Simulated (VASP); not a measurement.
WSO, 3 atoms in the cell. The cell holds a slab with vacuum, 3 atoms: a = 2.992 Å, b = 2.992 Å, c = 30.212 Å, α = 90.00°, β = 90.00°, γ = 120.00°. 

- Program: VASP 6.6.1
- Task: single point
- Functional: r2SCAN
- Potentials or basis: VASP PAW PBE potentials, release 64 (W_sv, O, S)
- Cutoff: 520 eV
- k mesh: 6 × 6 × 1
- Occupations: methfessel-paxton, width 0.2 eV
- Spin: no spin polarisation
- Dipole correction: yes
- Further INCAR settings: ALGO = Normal; EDIFF = 1e-07; NBANDS = 20

Potentials or basis: VASP PAW PBE potentials, release 64 (W_sv, O, S).

Launch:

```console
$ cat potpaw_PBE.64/W_sv/POTCAR potpaw_PBE.64/O/POTCAR potpaw_PBE.64/S/POTCAR > POTCAR
$ cp INCAR.step1 INCAR
$ mpirun -np 1 vasp_std > vasp.out
$ cp INCAR.step2 INCAR
$ mpirun -np 1 vasp_std > vasp.out
```

Hardware: 1 thread of Intel(R) Xeon(R) 6975P-C (Granite Rapids) (shared host).

Problem. How long does it take, and how much memory?

Solution. Run time: 120 s on 1 thread of Intel(R) Xeon(R) 6975P-C (Granite Rapids), on a shared host, peak memory 0.4 GiB. Counts: k points 7.
